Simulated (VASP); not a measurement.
# ZrS2 (P2_1/m) in VASP: a series of runs

Runs on ZrS2. Level: PBE+D3(BJ). Tasks: single point.

All numbers are computed with VASP 6.6.1; they aren't measurements. Logs are shortened: lines on timing, memory, paths and dates and some standing lists are left out, and cuts for length are marked.

### 1 The cell of the first run

The structure is monoclinic, space group P2_1/m (No. 11). Conventional cell: a = 5.722 Å, b = 3.635 Å, c = 12.775 Å, α = 90.00°, β = 99.67°, γ = 90.00°. Zr (site symmetry m) has 6 S at 2.56 to 2.98 Å within 3.4 Å. Zr (site symmetry m) has 6 S at 2.56 Å within 3.4 Å. S (site symmetry m) has 2 S at 2.20 Å and 3 Zr at 2.56 to 2.98 Å within 3.0 Å. Within 3.7 Å of S (site symmetry m) lie 3 Zr at 2.56 Å and 10 S at 3.50 to 3.64 Å. Within 3.7 Å of S (site symmetry m) lie 3 Zr at 2.56 Å and 12 S at 3.50 to 3.64 Å. S (site symmetry m) has 3 Zr at 2.56 Å and 12 S at 3.50 to 3.64 Å within 3.7 Å.

### 2 Single point, PBE+D3(BJ) (the part above a cut slid along it)

The input, INCAR:

```
ALGO = Normal
EDIFF = 1E-6
ENCUT = 500
GGA = PE
GGA_COMPAT = F
ISIF = 2
ISMEAR = 0
IVDW = 12
LASPH = T
LCHARG = F
LREAL = F
LWAVE = F
NBANDS = 60
NELM = 120
PREC = Accurate
SIGMA = 0.05
```

The input, KPOINTS:

```
k-points
0
Gamma
  7 5 2
```

The input, POSCAR:

```
ZrS2
1.0
    1.8177468622     -3.1484299206      0.0000000000
    0.0000000000      0.0000000000     -5.7220639572
   10.9064811732      6.2968598413     -2.1457739840
Zr S
4 8
Direct
    0.5000000000     -0.0468750000      0.1250000000
    0.0000000000     -0.1406250000      0.3750000000
    0.5000000000     -0.2343750000      0.6250000000
    0.0000000000     -0.3281250000      0.8750000000
    0.5000000000      0.3854063549      0.9583333333
    0.0000000000      0.6666563549      0.2083333333
    0.5000000000      0.5729063549      0.4583333333
    0.0000000000      0.4791563549      0.7083333333
    1.0000000000      0.2395936451      0.0416666667
    0.5000000000      0.1458436451      0.2916666667
    0.0000000000      0.0520936451      0.5416666667
    0.5000000000     -0.0416563549      0.7916666667
```

Potentials or basis: VASP PAW PBE potentials, release 64 (Zr_sv, S).

On the command line:

```console
> cat potpaw_PBE.64/Zr_sv/POTCAR potpaw_PBE.64/S/POTCAR > POTCAR
> mpirun -np 1 vasp_std > vasp.out
```

OUTCAR:

```text
EDIFF = 1E-6
   ENCUT = 500
   GGA = PE
   ISIF = 2
   ISMEAR = 0
   IVDW = 12
   LASPH = T
   LREAL = F
   NELM = 120
   PREC = Accurate
 IVDW          = 12

 ion  position               nearest neighbor table
   1  0.500  0.953  0.125-   9 2.56   6 2.56   6 2.56   9 2.56  10 2.56   5 2.98   2 3.64   2 3.64

   2  0.000  0.859  0.375-  10 2.56   7 2.56   7 2.56  10 2.56   6 2.56  11 2.56   1 3.64   3 3.64
                             1 3.64   3 3.64
   3  0.500  0.766  0.625-  11 2.56   8 2.56   8 2.56  11 2.56   7 2.56  12 2.56   2 3.64   4 3.64
                             2 3.64   4 3.64
   4  0.000  0.672  0.875-  12 2.56   5 2.56   5 2.56  12 2.56   8 2.56   9 2.98   3 3.64   3 3.64

   5  0.500  0.385  0.958-   9 2.20   9 2.20   4 2.56   4 2.56   1 2.98
   6  0.000  0.667  0.208-   1 2.56   1 2.56   2 2.56
   7  0.500  0.573  0.458-   2 2.56   2 2.56   3 2.56
   8  0.000  0.479  0.708-   3 2.56   3 2.56   4 2.56
   9  0.000  0.240  0.042-   5 2.20   5 2.20   1 2.56   1 2.56   4 2.98
  10  0.500  0.146  0.292-   2 2.56   2 2.56   1 2.56
  11  0.000  0.052  0.542-   3 2.56   3 2.56   2 2.56
  12  0.500  0.958  0.792-   4 2.56   4 2.56   3 2.56

  LATTYP: Found a simple monoclinic cell.
 ALAT       =     5.7220639572
 B/A-ratio  =     0.6353465728
 C/A-ratio  =     2.2326236159
 COS(beta)  =    -0.1679638240

  Lattice vectors:

 A1 = (   0.0000000000,   0.0000000000,  -5.7220639572)
 A2 = (   1.8177468622,  -3.1484299206,   0.0000000000)
 A3 = ( -10.9064811732,  -6.2968598413,   2.1457739840)

Analysis of symmetry for initial positions (statically):
=====================================================================
 Subroutine PRICEL returns:
 Original cell was already a primitive cell.

 Routine SETGRP: Setting up the symmetry group for a
 simple monoclinic supercell.

 Subroutine GETGRP returns: Found  4 space group operations
 (whereof  2 operations were pure point group operations)
 out of a pool of  4 trial point group operations.

The static configuration has the point symmetry C_1h.
 The point group associated with its full space group is C_2h.

Analysis of symmetry for dynamics (positions and initial velocities):
=====================================================================
 Subroutine PRICEL returns:
 Original cell was already a primitive cell.

 Routine SETGRP: Setting up the symmetry group for a
 simple monoclinic supercell.

 Subroutine GETGRP returns: Found  4 space group operations
 (whereof  2 operations were pure point group operations)
 out of a pool of  4 trial point group operations.

The dynamic configuration has the point symmetry C_1h.
 The point group associated with its full space group is C_2h.

 Subroutine INISYM returns: Found  4 space group operations
 (whereof  2 operations are pure point group operations),
 and found     1 'primitive' translations

----------------------------------------------------------------------------------------

                                     Primitive cell

  volume of cell :     261.9812

  direct lattice vectors                    reciprocal lattice vectors
     1.817746862 -3.148429921  0.000000000     0.137532901 -0.238213973  0.000000000
     0.000000000  0.000000000 -5.722063957    -0.025787419 -0.014888373 -0.174762115
    10.906481173  6.296859841 -2.145773984     0.068766451  0.039702329  0.000000000

  length of vectors
     3.635493724  5.722063957 12.775215123     0.275065803  0.177280714  0.079404658

  position of ions in fractional coordinates (direct lattice)
     0.500000000  0.953125000  0.125000000
     1.000000000  0.859375000  0.375000000
     0.500000000  0.765625000  0.625000000
     1.000000000  0.671875000  0.875000000
     0.500000000  0.385406355  0.958333333
     1.000000000  0.666656355  0.208333333
     0.500000000  0.572906355  0.458333333
     1.000000000  0.479156355  0.708333333
     1.000000000  0.239593645  0.041666667
     0.500000000  0.145843645  0.291666667
     1.000000000  0.052093645  0.541666667
     0.500000000  0.958343645  0.791666667

  ion indices of the primitive-cell ions
   primitive index   ion index
                 1           1
                 2           2
                 3           3
                 4           4
                 5           5
                 6           6
                 7           7
                 8           8
                 9           9
                10          10
                11          11
                12          12

----------------------------------------------------------------------------------------

 KPOINTS: k-points

Automatic generation of k-mesh.
 Grid dimensions read from file:
 generate k-points for:    7    5    2

 Generating k-lattice:

  Cartesian coordinates                     Fractional coordinates (reciprocal lattice)
     0.019647557 -0.034030568  0.000000000     0.142857143  0.000000000 -0.000000000
    -0.005157484 -0.002977675 -0.034952423     0.000000000  0.200000000  0.000000000
     0.034383225  0.019851164  0.000000000     0.000000000  0.000000000  0.500000000

  Length of vectors
     0.039295115  0.035456143  0.039702329

  Shift w.r.t. Gamma in fractional coordinates (k-lattice)
     0.000000000  0.000000000  0.000000000

 Subroutine IBZKPT returns following result:
 ===========================================

 Found     24 irreducible k-points:

 Following reciprocal coordinates:
            Coordinates               Weight
  0.000000  0.000000  0.000000      1.000000
  0.142857  0.000000 -0.000000      2.000000
  0.285714  0.000000 -0.000000      2.000000
  0.428571  0.000000  0.000000      2.000000
  0.000000  0.200000  0.000000      2.000000
  0.142857  0.200000  0.000000      4.000000
[... 16 lines left out ...]
  0.285714  0.400000  0.500000      4.000000
  0.428571  0.400000  0.500000      4.000000
   k-points           NKPTS =     24   k-points in BZ     NKDIM =     24   number of bands    NBANDS=     60
   number of dos      NEDOS =    301   number of ions     NIONS =     12
   total plane-waves  NPLWV = 112896
   dimension x,y,z NGX =    28 NGY =   42 NGZ =   96
   dimension x,y,z NGXF=    56 NGYF=   84 NGZF=  192
   ions per type =               4   8
   NGX,Y,Z   is equivalent  to a cutoff of  12.80, 12.20, 12.49 a.u.
   NGXF,Y,Z  is equivalent  to a cutoff of  25.61, 24.40, 24.99 a.u.
 SYSTEM =  unknown system
   PREC   = accura    normal or accurate (medium, high low for compatibility)
   ISTART =      0    job   : 0-new  1-cont  2-samecut
   ICHARG =      2    charge: 1-file 2-atom 10-const
   ISPIN  =      1    spin polarized calculation?
   LNONCOLLINEAR =      F non collinear calculations
   LSORBIT =      F    spin-orbit coupling
   LASPH  =      T    aspherical Exc in radial PAW
   ENCUT  =  500.0 eV  36.75 Ry    6.06 a.u.   6.63 10.43 23.29*2*pi/ulx,y,z
   NELM   =    120;   NELMIN=  2; NELMDL= -5     # of ELM steps
   EDIFF  = 0.1E-05   stopping-criterion for ELM
   LREAL  =      F    real-space projection
   EDIFFG = 0.1E-04   stopping-criterion for IOM
   NSW    =      0    number of steps for IOM
   IBRION =     -1    ionic relax: 0-MD 1-quasi-New 2-CG
   NFREE  =      0    steps in history (QN), initial steepest desc. (CG)
   ISIF   =      2    stress and relaxation
   ISYM   =      2    0-nonsym 1-usesym 2-fastsym
   POTIM  = 0.5000    time-step for ionic-motion
   TEBEG  =    0.0;   TEEND  =   0.0 temperature during run
   PSTRESS=    0.0 pullay stress
   NELECT =      96.0000    total number of electrons
   NUPDOWN=      -1.0000    fix difference up-down
   EMIN   =  10.00;   EMAX   =-10.00  energy-range for DOS
   EFERMI =   0.00;   METHOD = LEGACY
   ISMEAR =     0;   SIGMA  =   0.05  broadening in eV -4-tet -1-fermi 0-gaus
   EFERMI_NEDOS =   21; number of points for ismear=-14 and -15
   IALGO  =     38    algorithm
   IMIX   =      4    mixing-type and parameters
     AMIX     =   0.40;   BMIX     =  1.00
     AMIX_MAG =   1.60;   BMIX_MAG =  1.00
  volume/ion in A,a.u.               =      21.83       147.33
  Fermi-wavevector in a.u.,A,eV,Ry     =   1.171499  2.213812 18.672766  1.372410
  Thomas-Fermi vector in A             =   2.307942
   LORBIT       =      0    0 simple, 1 ext, 2 COOP (PROOUT), +10 PAW based schemes
   GGA     = PE    functional components
   LHFCALC =     F    Hartree Fock is set to
   AEXX    =    0.0000 exact exchange contribution
   IVDW    =    12    specifies the selected vdW correction
   LEPSILON=     F    determine dielectric tensor
   LRPA    =     F    only Hartree local field effects (RPA)
 non-spin polarized calculation
 Gauss-broadening in eV      SIGMA  =   0.05
  energy-cutoff  :      500.00
  volume of cell :      261.98
 maximum number of plane-waves:      6696
 NGX is ok and might be reduce to    28
   NGX = 13   NGY = 21   NGZ = 47

 number of electron      96.0000010 magnetization

 Free energy of the ion-electron system (eV)
  ---------------------------------------------------
  ext. energy  EPLUGINS =         0.00000000
  ---------------------------------------------------
  free energy    TOTEN  =       -79.80534190 eV

  energy without entropy =      -79.79562500  energy(sigma->0) =      -79.80048345

 E-fermi :   6.3222     XC(G=0):  -9.8131

 val. band max:        6.3110142726   @ k =   0.1429   0.2000   0.0000
 cond. band min:       6.3229082887   @ k =   0.4286   0.0000   0.0000
 fundamental gap:      0.0118940161
 Fermi energy:         6.3221682414

 k-point     1 :       0.0000    0.0000    0.0000
  band No.  band energies     occupation
      1     -43.6120      2.00000
      2     -43.6108      2.00000
      3     -43.4120      2.00000
      4     -43.4012      2.00000
      5     -21.7791      2.00000
      6     -21.7501      2.00000
[... 1501 lines left out ...]
     59       8.8897      0.00000
     60       8.9890      0.00000

------------------------ aborting loop because EDIFF is reached ----------------------------------------

 Edisp (eV)   -4.34836

 E8    (eV) :    -1.8469

  FORCE on cell =-STRESS in cart. coord.  units (eV):
  Direction    XX          YY          ZZ          XY          YZ          ZX
  --------------------------------------------------------------------------------------
  -------------------------------------------------------------------------------------
  Total      -0.67465     6.37846    -0.62632    -6.10817     1.44249     2.49846
  in kB      -4.12590    39.00823    -3.83032   -37.35526     8.82170    15.27962
  external pressure =       10.35 kB  Pullay stress =        0.00 kB

 VOLUME and BASIS-vectors are now :
 -----------------------------------------------------------------------------
  energy-cutoff  :      500.00
  volume of cell :      261.98
      direct lattice vectors                 reciprocal lattice vectors
     1.817746862 -3.148429921  0.000000000     0.137532901 -0.238213973  0.000000000
     0.000000000  0.000000000 -5.722063957    -0.025787419 -0.014888373 -0.174762115
    10.906481173  6.296859841 -2.145773984     0.068766451  0.039702329  0.000000000

 POSITION                                       TOTAL-FORCE (eV/Angst)
 -----------------------------------------------------------------------------------
      2.27218     -0.78711     -5.72206         0.492342      0.284254     -0.305994
      4.08993      2.36132     -5.72206         0.275742      0.159200      0.130799
      7.72542      2.36132     -5.72206        -0.275742     -0.159200     -0.130799
      9.54317      5.50975     -5.72206        -0.492342     -0.284254      0.305994
     11.36092      4.46028     -4.26169        -2.332328     -1.346570     -0.878971
      2.27218      1.31185     -4.26169        -0.456850     -0.263763      0.177309
      5.90768      1.31185     -4.26169         0.057387      0.033132      0.119747
      7.72542      4.46028     -4.26169         0.575611      0.332329      0.011370
      0.45444      0.26237     -1.46038         2.332328      1.346570      0.878971
      4.08993      0.26237     -1.46038        -0.575611     -0.332329     -0.011370
      5.90768      3.41080     -1.46038        -0.057387     -0.033132     -0.119747
      9.54317      3.41080     -7.18244         0.456850      0.263763     -0.177309
 -----------------------------------------------------------------------------------
    total drift:                                0.000004      0.000002     -0.000004

  FREE ENERGIE OF THE ION-ELECTRON SYSTEM (eV)
  ---------------------------------------------------
  free  energy   TOTEN  =       -84.1536970384 eV

  energy  without entropy=      -84.1439801323  energy(sigma->0) =      -84.14883859
```

Run time: 7.2 min. Hardware: 1 thread of Oxide Virtual Turin-like, shared host; peak memory 0.42 GiB.

What came out:

- Free energy: -84.1537 eV
- Pressure: 1.0 GPa
- Largest force: 2.833 eV/Å
- Band gap on the k mesh: zero (bands 48 and 49 overlap by 0.17 eV)
- Dispersion energy per atom: -0.362 eV

Forces on the atoms (eV/Å):
```
Zr   0.492  0.284 -0.306
Zr   0.276  0.159  0.131
Zr  -0.276 -0.159 -0.131
Zr  -0.492 -0.284  0.306
S   -2.332 -1.347 -0.879
S   -0.457 -0.264  0.177
S    0.057  0.033  0.120
S    0.576  0.332  0.011
S    2.332  1.347  0.879
S   -0.576 -0.332 -0.011
S   -0.057 -0.033 -0.120
S    0.457  0.264 -0.177
```

Levels at points of the mesh, in eV from the Fermi level:
```csv
k point,band 44,band 45,band 46,band 47,band 48,band 49,band 50,band 51,band 52,band 53
"(0.00, 0.00, 0.00)",-1.76,-1.74,-1.64,-1.10,-0.55,0.19,0.28,0.49,0.62,0.66
"(0.00, 0.00, 0.50)",-1.99,-1.62,-1.46,-0.97,-0.76,0.25,0.28,0.64,0.70,0.99
```

Caveat: the cell differs from its parent crystal (the part above a cut slid along it); forces of over 1 eV/Å act on the atoms, so gaps and moduli don't describe the material at rest.

[end of part 1 of 2]
